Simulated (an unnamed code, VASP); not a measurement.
**Si3Sn in VASP and in the unnamed code**

Contents of POSCAR:

```
Si3Sn
1.0
    2.0239181890      1.1685097112      6.6336726427
   -2.0239181890      1.1685097112      6.6336726427
    0.0000000000     -2.3370194224      6.6336726428
Si Sn
3 1
Direct
    1.0061337068      0.0061337068      0.0061337068
    0.4931881578      0.4931881578      0.4931881578
    0.3753444186      0.3753444186      0.3753444186
    0.8753337168      0.8753337168      0.8753337168
```

File INCAR.step1:

```
PREC = Accurate
ENCUT = 520
ISMEAR = 0
SIGMA = 0.01
LREAL = F
LASPH = T
NELM = 80
NBANDS = 21
GGA = PE
ALGO = Normal
EDIFF = 1E-4
LWAVE = T
LCHARG = F
```

File INCAR.step2:

```
PREC = Accurate
ENCUT = 520
EDIFF = 1E-6
ISMEAR = 0
SIGMA = 0.01
LREAL = F
LASPH = T
NELM = 80
ALGO = Normal
ISIF = 2
LWAVE = F
LCHARG = F
METAGGA = R2SCAN
LMIXTAU = T
NBANDS = 21
ISTART = 1
```

Contents of KPOINTS:

```
Automatic mesh
0
Gamma
  8 8 8
```

Input for the unnamed code:

```yaml
crystal:
  lattice:
    - [2.023918189, 1.1685097112, 6.6336726427]
    - [-2.023918189, 1.1685097112, 6.6336726427]
    - [0.0, -2.3370194224, 6.6336726428]
  atoms:
    - { symbol: Si, position: [1.0061337068, 0.0061337068, 0.0061337068] }
    - { symbol: Si, position: [0.4931881578, 0.4931881578, 0.4931881578] }
    - { symbol: Si, position: [0.3753444186, 0.3753444186, 0.3753444186] }
    - { symbol: Sn, position: [0.8753337168, 0.8753337168, 0.8753337168] }
kpoints:
  mp_grid: { grid: [8, 8, 8] }
  band_path:
    path:
      - [0.0, 0.0, 0.0]
      - [-0.5, -0.5, -0.5]
      - [-0.5, -0.1873521332, -0.8126478668]
      - [-0.1873521332, 0.1873521332, -0.5]
      - [0.0, 0.0, -0.5]
      - [0.0, 0.3436760666, -0.3436760666]
      - [-0.3436760666, 0.0, -0.6563239334]
      - [-0.5, 0.0, -0.5]
      - [0.135417, -0.4375, -0.4375]
    npoints: 1
hamiltonian:
  xc: r2scan
scf:
  occupations: { method: fixed }
  n_extra_bands: 5
output:
  forces: true
  stress: true
  eigenvalues: true
```

Alike in both runs: task single point; functional r2SCAN; k mesh 8 × 8 × 8; no spin polarisation.

```csv
,VASP,unnamed code
version,VASP 6.6.1,unnamed code
potentials or method,"VASP PAW PBE potentials, release 64 (Si, Sn_d)","plane waves, PAW"
plane-wave cutoff (eV),520,500
occupations,"gaussian, width 0.01 eV",fixed
valence electrons in the cell,26,26
```

VASP gave:

* gap on the k mesh at the Fermi level (eV): 0.39
* pressure (GPa): -0.2
* traceless stress, the component that is largest in VASP (GPa): 0.09
* rms of the force components (eV/Å): 0.003

Which values does the unnamed code return?

gap on the k mesh at the Fermi level (eV): 0.38; pressure (GPa): 0.0; traceless stress, the component that is largest in VASP (GPa): 0.09; rms of the force components (eV/Å): 0.003.

VASP's potentials were made for PBE, not for r2SCAN. Atom by atom the forces differ by 0.003 eV/Å (rms over components).

How long it took:

- unnamed code: 22 s of wall time on 2 threads of an Arm Neoverse V1, started by `dft run input.yaml --threads 2 --pin off --max-ram 2211MiB --backend cpu --events-out ev --progress --plain --runs-dir out`.

Each time is that of a single run on a host shared with other jobs, which can slow it. A time includes anything else that the run computed. The unnamed code was a development build.
